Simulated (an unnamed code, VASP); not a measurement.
**AgSn2SeI3: VASP beside the unnamed code**

```
Ag Sn Se I
1.0
     3.40798    1.96760    5.54149
    -3.40798    1.96760    5.54149
     0.00000   -3.93520    5.54149
Ag Sn Se I
1 2 1 3
Direct
  0.00000 0.00000 0.00000
  0.78173 0.78173 0.78173
  0.21827 0.21827 0.21827
  0.50000 0.50000 0.50000
  0.50000 0.50000 0.00000
  0.00000 0.50000 0.50000
  0.50000 0.00000 0.50000
```

Change from the starting cell: species swapped into the InRh3PbS2 type (R-3m, No. 166).

Alike in both runs: task relaxation of cell and atoms; functional PBE; k mesh 2 × 2 × 2; occupations gaussian, width 0.15 eV; no spin polarisation.

```csv
,VASP,unnamed code
version,VASP 6.6.1,unnamed code
potentials or method,"VASP PAW PBE potentials, release 64 (Ag, Sn_d, Se, I), cutoff 600 eV","scalar-relativistic, plane waves, PAW"
valence electrons in the cell,66,114
```

The unnamed code gave:

```
gap on the k mesh at the Fermi level, each at its own relaxed structure (eV) : none
relaxed volume (Å³/atom)                                                     : 35.65
relaxed cell length with the largest relative difference (Å)                 : 6.484
```

Question: Which values does VASP return?

Answer: gap on the k mesh at the Fermi level, each at its own relaxed structure (eV): none; relaxed volume (Å³/atom): 38.36; relaxed cell length with the largest relative difference (Å): 6.575.

A gap of «none» marks a metal or a gap that the smearing closes. One of these differences is far larger than is usual between the two programs; its cause wasn't traced. VASP's potentials hold 66 valence electrons a cell and the unnamed code's 114, so a difference there can come from the potentials and not from the codes.

The k mesh is coarse, so the values compare programs but aren't converged. Spin-orbit coupling is off throughout. Noted on VASP's run: the volume moved by over 15 %.

How long it took:

|  | VASP | unnamed code |
| --- | --- | --- |
| wall time | not given | 55 s |
| run on | 1 core | 1 thread |
| processor | Intel Xeon 6975P-C (Granite Rapids) | Arm Neoverse V1 |
| launch command | `mpirun -np 1 vasp_std > vasp.out` | `dft run input.yaml --threads 1 --pin off --max-ram 2560MiB --backend cpu --events-out ev --progress --plain --runs-dir out` |

Each time is that of a single run on a host shared with other jobs, which can slow it. The unnamed code's time covers its whole relaxation, of 10 steps. The unnamed code was a development build. These times show the scale of the cost.
